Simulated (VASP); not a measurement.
Wanted: the native input for a VASP 6.6.1 run.

```
Task                   : single point
Functional             : PBE
Potentials or basis    : VASP PAW PBE potentials, release 64 (Ta_pv, Sn_d)
Cutoff                 : 520 eV
k mesh                 : 8 × 4 × 4
Occupations            : gaussian, width 0.2 eV
Spin                   : no spin polarisation
Dipole correction      : no
Further INCAR settings : ALGO = Fast; EDIFF = 1e-07; NBANDS = 45
```

The structure of Ta2Sn lies in POSCAR:

```
Ta2Sn
1.0
    0.0000000000      0.0000000000     -2.9338634618
    2.3915798968     -4.1423378915      0.0000000000
   -7.1747396902     -4.1423378916      0.0000000000
Ta Sn
4 2
Direct
    0.6548483943      0.5000000000      0.8333333333
    0.6548483943      0.0000000000      0.3333333333
    0.3451516057      1.0000000000      0.6666666667
    0.3451516057      0.5000000000      0.1666666667
    1.0000000000      0.5000000000      0.5000000000
    1.0000000000      0.0000000000      0.0000000000
```

The input as run:

INCAR

```
SYSTEM = Ta2Sn
  ALGO = Fast
  EDIFF = 1E-7
  ENCUT = 520
  GGA = PE
  ISIF = 2
  ISMEAR = 0
  LASPH = .TRUE.
  LCHARG = .FALSE.
  LREAL = .FALSE.
  LWAVE = .FALSE.
  NBANDS = 45
  NELM = 60
  PREC = Accurate
  SIGMA = 0.2
```

KPOINTS

```
k-points
0
G
  8 4 4
  0 0 0
```

Potentials or basis: VASP PAW PBE potentials, release 64 (Ta_pv, Sn_d).

Launch:

```sh
$ cat potpaw_PBE.64/Ta_pv/POTCAR potpaw_PBE.64/Sn_d/POTCAR > POTCAR
$ mpirun -np 1 vasp_std > vasp.out
```

It gave:

The pressure is 0.1 GPa, the largest force is 0.059 eV/Å and the band gap on the k mesh is zero (bands 36 and 37 overlap by 0.53 eV).

Caveat: spin-orbit coupling is left out, which moves the levels of the heavy elements.

Run time: 3 min on 1 thread of Intel(R) Xeon(R) 6975P-C (Granite Rapids), with other jobs on the host, peak memory 0.37 GiB.
